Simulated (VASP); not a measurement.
Crystal: ZrPdSe4.

```
Zr Pd Se
1.0
     6.08133    0.00000    0.00000
    -3.04067    5.26659    0.00000
     0.00000    0.00000    4.71683
Zr Pd Se
1 1 4
Direct
  0.33333 0.66667 0.00000
  0.00000 0.00000 0.00000
  0.66667 0.33333 0.00000
  0.50301 0.00603 0.50000
  0.99397 0.49699 0.50000
  0.50301 0.49699 0.50000
```

The cell was generated, and may not be a known phase.

| Item | Value |
| --- | --- |
| Program | VASP 6.6.1 |
| Task | relaxation of cell and atoms |
| Functional | PBE |
| Potentials or basis | VASP PAW PBE potentials, release 64 (Zr_sv, Pd, Se) |
| Cutoff | 600 eV |
| k mesh | 3 × 3 × 4 |
| Occupations | gaussian, width 0.1 eV |
| Spin | no spin polarisation |

At the start: pressure -5.9 GPa; volume 25.18 Å³/atom.

Question: How do energy, volume and symmetry change on relaxing?

Answer: Over 11 steps the energy falls by 160.8 meV/atom and the volume is 22.00 Å³/atom (-12.6 %); space group P-6m2 (No. 187, to 0.1 Å) before and after.

Step by step:
```
step  energy change (eV)  largest force (eV/Å)  pressure (GPa)  volume (Å³)
   1              0.0000                1.7054           -5.94       151.07
   2             -0.7284                0.6734            1.58       131.54
   3             -0.7308                0.5814            2.24       130.46
   4             -0.9212                0.1072            0.95       131.95
   5             -0.9329                0.4591            0.69       132.47
   6             -0.9338                0.3899            0.73       132.37
   7             -0.9532                0.0306           -0.91       134.48
   8             -0.9535                0.0654           -0.74       134.26
   9             -0.9626                0.0035           -0.22       132.76
  10             -0.9641                0.0311            0.13       131.85
  11             -0.9649                0.0087           -0.01       132.02
```

Final structure:
```yaml
crystal:
  lattice:
    - [5.56857, 0.00000, 0.00000]
    - [-2.78429, 4.82253, 0.00000]
    - [0.00000, 0.00000, 4.91619]
  atoms:
    - { symbol: Zr, position: [0.33333, 0.66667, 0.00000] }
    - { symbol: Pd, position: [0.00000, 0.00000, 0.00000] }
    - { symbol: Se, position: [0.66667, 0.33333, 0.00000] }
    - { symbol: Se, position: [0.49157, 0.98313, 0.50000] }
    - { symbol: Se, position: [0.01687, 0.50843, 0.50000] }
    - { symbol: Se, position: [0.49157, 0.50843, 0.50000] }
```

Caveat: the k points lie up to 0.43 Å⁻¹ apart in the final cell.

Cost: the PBE cell relaxation behind this (6 atoms in its input) needed 5.7 min of wall time on one MPI rank of Intel Xeon 6975P-C (Granite Rapids). Launch command: `mpirun -np 1 vasp_std > vasp.out`. The host was shared with other jobs, which can slow a run.
